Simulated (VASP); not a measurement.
# AgCl (F-43m) in VASP: a series of runs

AgCl is run at these levels: PBE; tasks: single point.

Program: VASP 6.6.1. These are calculated values, not measurements. Logs are shortened: lines on timing, memory, paths and dates and some standing lists are left out, and cuts for length are marked.

### 1 The cell of the first run

Symmetry: F-43m, No. 216, cubic system. Conventional cell: a = 6.022 Å, b = 6.022 Å, c = 6.022 Å, α = 90.00°, β = 90.00°, γ = 90.00°. Within 3.4 Å of Ag (site symmetry -43m) lie 4 Cl at 2.61 Å. Cl (site symmetry -43m) has 4 Ag at 2.61 Å within 3.4 Å.

### 2 Single point, PBE

Input file INCAR:

```
ALGO     = Normal         # electronic algorithm
EDIFF    = 1E-6           # SCF threshold, eV
ENCUT    = 500            # plane-wave cutoff, eV
GGA      = PE             # functional
GGA_COMPAT= F            
ISIF     = 2              # what is computed and relaxed
ISMEAR   = 0              # smearing method
LASPH    = T              # aspherical terms in the spheres
LCHARG   = F              # write CHGCAR
LREAL    = F              # projectors in reciprocal space
LWAVE    = F              # write WAVECAR
NBANDS   = 16             # bands
NELM     = 120            # most SCF steps
PREC     = Accurate       # precision mode
SIGMA    = 0.1            # smearing width, eV
```

Input file KPOINTS:

```
k-points
0
Gamma
  6 6 6
```

Input file POSCAR:

```
AgCl
1.0
    0.0000000000      3.0108740115      3.0108740115
    3.0108740115      0.0000000000      3.0108740115
    3.0108740115      3.0108740115      0.0000000000
Ag Cl
1 1
Direct
    0.0000000000      0.0000000000      0.0000000000
    0.7500000000      0.7500000000      0.7500000000
```

Potentials or basis: VASP PAW PBE potentials, release 64 (Ag, Cl).

The run is started by

```
cat potpaw_PBE.64/Ag/POTCAR potpaw_PBE.64/Cl/POTCAR > POTCAR
mpirun -np 1 vasp_std > vasp.out
```

OUTCAR:

```text
EDIFF = 1E-6
   ENCUT = 500
   GGA = PE
   ISIF = 2
   ISMEAR = 0
   LASPH = T
   LREAL = F
   NELM = 120
   PREC = Accurate

 ion  position               nearest neighbor table
   1  0.000  0.000  0.000-   2 2.61   2 2.61   2 2.61   2 2.61
   2  0.750  0.750  0.750-   1 2.61   1 2.61   1 2.61   1 2.61

  LATTYP: Found a face centered cubic cell.
 ALAT       =     6.0217480230

  Lattice vectors:

 A1 = (   0.0000000000,   3.0108740115,   3.0108740115)
 A2 = (   3.0108740115,   0.0000000000,   3.0108740115)
 A3 = (   3.0108740115,   3.0108740115,   0.0000000000)

Analysis of symmetry for initial positions (statically):
=====================================================================
 Subroutine PRICEL returns:
 Original cell was already a primitive cell.

 Routine SETGRP: Setting up the symmetry group for a
 face centered cubic supercell.

 Subroutine GETGRP returns: Found 24 space group operations
 (whereof 24 operations were pure point group operations)
 out of a pool of 48 trial point group operations.

The static configuration has the point symmetry T_d .

Analysis of symmetry for dynamics (positions and initial velocities):
=====================================================================
 Subroutine PRICEL returns:
 Original cell was already a primitive cell.

 Routine SETGRP: Setting up the symmetry group for a
 face centered cubic supercell.

 Subroutine GETGRP returns: Found 24 space group operations
 (whereof 24 operations were pure point group operations)
 out of a pool of 48 trial point group operations.

The dynamic configuration has the point symmetry T_d .

 Subroutine INISYM returns: Found 24 space group operations
 (whereof 24 operations are pure point group operations),
 and found     1 'primitive' translations

----------------------------------------------------------------------------------------

                                     Primitive cell

  volume of cell :      54.5893

  direct lattice vectors                    reciprocal lattice vectors
     0.000000000  3.010874011  3.010874011    -0.166064737  0.166064737  0.166064737
     3.010874011  0.000000000  3.010874011     0.166064737 -0.166064737  0.166064737
     3.010874011  3.010874011  0.000000000     0.166064737  0.166064737 -0.166064737

  length of vectors
     4.258018862  4.258018862  4.258018862     0.287632561  0.287632561  0.287632561

  position of ions in fractional coordinates (direct lattice)
     0.000000000  0.000000000  0.000000000
     0.750000000  0.750000000  0.750000000

  ion indices of the primitive-cell ions
   primitive index   ion index
                 1           1
                 2           2

----------------------------------------------------------------------------------------

 KPOINTS: k-points

Automatic generation of k-mesh.
 Grid dimensions read from file:
 generate k-points for:    6    6    6

 Generating k-lattice:

  Cartesian coordinates                     Fractional coordinates (reciprocal lattice)
    -0.027677456  0.027677456  0.027677456     0.166666667  0.000000000  0.000000000
     0.027677456 -0.027677456  0.027677456     0.000000000  0.166666667  0.000000000
     0.027677456  0.027677456 -0.027677456     0.000000000  0.000000000  0.166666667

  Length of vectors
     0.047938760  0.047938760  0.047938760

  Shift w.r.t. Gamma in fractional coordinates (k-lattice)
     0.000000000  0.000000000  0.000000000

 Subroutine IBZKPT returns following result:
 ===========================================

 Found     16 irreducible k-points:

 Following reciprocal coordinates:
            Coordinates               Weight
  0.000000  0.000000  0.000000      1.000000
  0.166667  0.000000  0.000000      8.000000
  0.333333  0.000000  0.000000      8.000000
  0.500000  0.000000  0.000000      4.000000
  0.166667  0.166667  0.000000      6.000000
  0.333333  0.166667  0.000000     24.000000
[... 8 lines left out ...]
 -0.333333  0.333333  0.166667     24.000000
 -0.333333  0.500000  0.166667     12.000000
   k-points           NKPTS =     16   k-points in BZ     NKDIM =     16   number of bands    NBANDS=     16
   number of dos      NEDOS =    301   number of ions     NIONS =      2
   total plane-waves  NPLWV =  32768
   dimension x,y,z NGX =    32 NGY =   32 NGZ =   32
   dimension x,y,z NGXF=    64 NGYF=   64 NGZF=   64
   ions per type =               1   1
   NGX,Y,Z   is equivalent  to a cutoff of  12.49, 12.49, 12.49 a.u.
   NGXF,Y,Z  is equivalent  to a cutoff of  24.99, 24.99, 24.99 a.u.
 SYSTEM =  unknown system
   PREC   = accura    normal or accurate (medium, high low for compatibility)
   ISTART =      0    job   : 0-new  1-cont  2-samecut
   ICHARG =      2    charge: 1-file 2-atom 10-const
   ISPIN  =      1    spin polarized calculation?
   LNONCOLLINEAR =      F non collinear calculations
   LSORBIT =      F    spin-orbit coupling
   LASPH  =      T    aspherical Exc in radial PAW
   ENCUT  =  500.0 eV  36.75 Ry    6.06 a.u.   7.76  7.76  7.76*2*pi/ulx,y,z
   NELM   =    120;   NELMIN=  2; NELMDL= -5     # of ELM steps
   EDIFF  = 0.1E-05   stopping-criterion for ELM
   LREAL  =      F    real-space projection
   EDIFFG = 0.1E-04   stopping-criterion for IOM
   NSW    =      0    number of steps for IOM
   IBRION =     -1    ionic relax: 0-MD 1-quasi-New 2-CG
   NFREE  =      0    steps in history (QN), initial steepest desc. (CG)
   ISIF   =      2    stress and relaxation
   ISYM   =      2    0-nonsym 1-usesym 2-fastsym
   POTIM  = 0.5000    time-step for ionic-motion
   TEBEG  =    0.0;   TEEND  =   0.0 temperature during run
   PSTRESS=    0.0 pullay stress
   NELECT =      18.0000    total number of electrons
   NUPDOWN=      -1.0000    fix difference up-down
   EMIN   =  10.00;   EMAX   =-10.00  energy-range for DOS
   EFERMI =   0.00;   METHOD = LEGACY
   ISMEAR =     0;   SIGMA  =   0.10  broadening in eV -4-tet -1-fermi 0-gaus
   EFERMI_NEDOS =   21; number of points for ismear=-14 and -15
   IALGO  =     38    algorithm
   IMIX   =      4    mixing-type and parameters
     AMIX     =   0.40;   BMIX     =  1.00
     AMIX_MAG =   1.60;   BMIX_MAG =  1.00
  volume/ion in A,a.u.               =      27.29       184.19
  Fermi-wavevector in a.u.,A,eV,Ry     =   1.131001  2.137282 17.404080  1.279164
  Thomas-Fermi vector in A             =   2.267699
   LORBIT       =      0    0 simple, 1 ext, 2 COOP (PROOUT), +10 PAW based schemes
   GGA     = PE    functional components
   LHFCALC =     F    Hartree Fock is set to
   AEXX    =    0.0000 exact exchange contribution
   IVDW    =     0    specifies the selected vdW correction
   LEPSILON=     F    determine dielectric tensor
   LRPA    =     F    only Hartree local field effects (RPA)
 non-spin polarized calculation
 Gauss-broadening in eV      SIGMA  =   0.10
  energy-cutoff  :      500.00
  volume of cell :       54.59
 maximum number of plane-waves:      1411
   NGX = 15   NGY = 15   NGZ = 15

 number of electron      17.9999992 magnetization

 Free energy of the ion-electron system (eV)
  ---------------------------------------------------
  ext. energy  EPLUGINS =         0.00000000
  ---------------------------------------------------
  free energy    TOTEN  =        -5.45144804 eV

  energy without entropy =       -5.45144804  energy(sigma->0) =       -5.45144804

 E-fermi :   2.0552     XC(G=0):  -8.4582

 val. band max:        1.5838406486   @ k =   0.0000   0.0000   0.0000
 cond. band min:       2.8551032566   @ k =   0.0000   0.0000   0.0000
 fundamental gap:      1.2712626080
 Fermi energy:         2.0551956811

 k-point     1 :       0.0000    0.0000    0.0000
  band No.  band energies     occupation
      1     -13.1824      2.00000
      2      -2.4079      2.00000
      3      -2.4079      2.00000
      4      -2.4079      2.00000
      5      -0.4889      2.00000
      6      -0.4889      2.00000
[... 8 lines left out ...]
     15      14.2022      0.00000
     16      14.3601      0.00000

 k-point     2 :       0.1667    0.0000    0.0000
  band No.  band energies     occupation
      1     -13.1402      2.00000
      2      -2.4708      2.00000
      3      -2.3583      2.00000
      4      -2.3583      2.00000
      5      -0.4939      2.00000
      6      -0.4939      2.00000
[... 8 lines left out ...]
     15      13.4899      0.00000
     16      14.4688      0.00000

 k-point     3 :       0.3333    0.0000    0.0000
  band No.  band energies     occupation
      1     -13.0544      2.00000
      2      -2.5098      2.00000
      3      -2.2634      2.00000
      4      -2.2634      2.00000
      5      -0.4668      2.00000
      6      -0.4668      2.00000
[... 8 lines left out ...]
     15      13.7404      0.00000
     16      13.7404      0.00000

 k-point     4 :       0.5000    0.0000    0.0000
  band No.  band energies     occupation
      1     -13.0110      2.00000
      2      -2.4721      2.00000
      3      -2.2195      2.00000
      4      -2.2195      2.00000
      5      -0.4257      2.00000
      6      -0.4257      2.00000
[... 8 lines left out ...]
     15      14.9439      0.00000
     16      14.9439      0.00000
[... 172 lines left out ...]
 k-point    14 :       0.5000    0.3333    0.1667
  band No.  band energies     occupation
      1     -12.9984      2.00000
      2      -2.5254      2.00000
      3      -2.1935      2.00000
      4      -2.0745      2.00000
      5      -0.5186      2.00000
      6      -0.4221      2.00000
[... 8 lines left out ...]
     15      14.9926      0.00000
     16      15.2260      0.00000

 k-point    15 :      -0.3333    0.3333    0.1667
  band No.  band energies     occupation
      1     -12.9699      2.00000
      2      -2.3700      2.00000
      3      -2.2683      2.00000
      4      -1.9914      2.00000
      5      -0.5579      2.00000
      6      -0.4112      2.00000
[... 8 lines left out ...]
     15      14.4842      0.00000
     16      15.3992      0.00000

 k-point    16 :      -0.3333    0.5000    0.1667
  band No.  band energies     occupation
      1     -12.9561      2.00000
      2      -2.5399      2.00000
      3      -2.0935      2.00000
      4      -1.8975      2.00000
      5      -0.4906      2.00000
      6      -0.3040      2.00000
[... 8 lines left out ...]
     15      15.0789      0.00000
     16      15.1389      0.00000

------------------------ aborting loop because EDIFF is reached ----------------------------------------

  FORCE on cell =-STRESS in cart. coord.  units (eV):
  Direction    XX          YY          ZZ          XY          YZ          ZX
  --------------------------------------------------------------------------------------
  -------------------------------------------------------------------------------------
  Total        0.1663653      0.1663653      0.1663653      0.0000000     -0.0000000      0.0000000
  in kB        4.8827623      4.8827623      4.8827623      0.0000000     -0.0000000      0.0000000
  external PRESSURE =       4.8827623 kB  Pullay stress =       0.0000000 kB

 VOLUME and BASIS-vectors are now :
 -----------------------------------------------------------------------------
  energy-cutoff  :      500.00
  volume of cell :       54.59
      direct lattice vectors                 reciprocal lattice vectors
     0.000000000  3.010874011  3.010874011    -0.166064737  0.166064737  0.166064737
     3.010874011  0.000000000  3.010874011     0.166064737 -0.166064737  0.166064737
     3.010874011  3.010874011  0.000000000     0.166064737  0.166064737 -0.166064737

 POSITION                                       TOTAL-FORCE (eV/Angst)
 -----------------------------------------------------------------------------------
      0.00000      0.00000      0.00000        -0.000000     -0.000000     -0.000000
      4.51631      4.51631      4.51631         0.000000      0.000000      0.000000
 -----------------------------------------------------------------------------------
    total drift:                                0.000000      0.000000      0.000000

  FREE ENERGIE OF THE ION-ELECTRON SYSTEM (eV)
  ---------------------------------------------------
  free  energy   TOTEN  =        -5.4514480368 eV

  energy  without entropy=       -5.4514480368  energy(sigma->0) =       -5.45144804
```

Run time: 9.7 s. Hardware: 1 thread of Intel Xeon Platinum 8375C at 2.90GHz (Ice Lake), shared host; peak memory 0.17 GiB.

What came out:

* Free energy: -5.4514 eV
* Pressure: 0.5 GPa
* Band gap on the k mesh: 1.27 eV

### 3 Single point, PBE

Input file INCAR:

```
SYSTEM = AgCl
  PREC = Accurate
  ENCUT = 500
  EDIFF = 1E-6
  ISMEAR = 0
  SIGMA = 0.02
  LREAL = .FALSE.
  LASPH = .TRUE.
  NELM = 120
  ALGO = Normal
  ISIF = 2
  LWAVE = .FALSE.
  LCHARG = .FALSE.
  GGA = PE
  NBANDS = 46
  GGA_COMPAT = .FALSE.
```

Input file KPOINTS:

```
regular mesh
0
G
  6 6 6
  0 0 0
```

Input file POSCAR:

```
AgCl
1.0
    6.0586898794      0.0000000000      0.0000000000
    0.0000000000     -6.0586898794      0.0000000000
    0.0000000000      0.0000000000     -6.0586898794
Ag Cl
4 4
Direct
    0.0000000000      0.0000000000      0.0000000000
    0.5000000000      0.5000000000      0.0000000000
    0.5000000000      0.0000000000      0.5000000000
    0.0000000000      0.5000000000      0.5000000000
    0.7500000000      0.7500000000      0.7500000000
    0.2500000000      0.2500000000      0.7500000000
    0.2500000000      0.7500000000      0.2500000000
    0.7500000000      0.2500000000      0.2500000000
```

Potentials or basis: VASP PAW PBE potentials, release 64 (Ag, Cl).

The run is started by

```
cat potpaw_PBE.64/Ag/POTCAR potpaw_PBE.64/Cl/POTCAR > POTCAR
mpirun -np 1 vasp_std > vasp.out
```

Wall time 2 min (1 thread of Intel Xeon Platinum 8375C at 2.90GHz (Ice Lake), shared host); peak memory 0.39 GiB.

It converged, with:

| Item | Value |
| --- | --- |
| Free energy | -21.8130 eV |
| Pressure | -0.1 GPa |
| Band gap on the k mesh | 1.29 eV |

Levels at points of the mesh, in eV from the valence-band top:
| k point | band 34 | band 35 | band 36 | band 37 | band 38 | band 39 |
| --- | --- | --- | --- | --- | --- | --- |
| (0.00, 0.00, 0.00) | 0.00 | 0.00 | 0.00 | 1.29 | 4.88 | 4.88 |
| (0.50, 0.00, 0.00) | -0.60 | -0.60 | -0.60 | 3.16 | 3.16 | 5.45 |
| (0.50, 0.50, 0.00) | -0.48 | -0.48 | -0.48 | 4.18 | 4.18 | 4.18 |
| (0.50, 0.50, 0.50) | -0.54 | -0.54 | -0.54 | 3.74 | 3.74 | 3.74 |
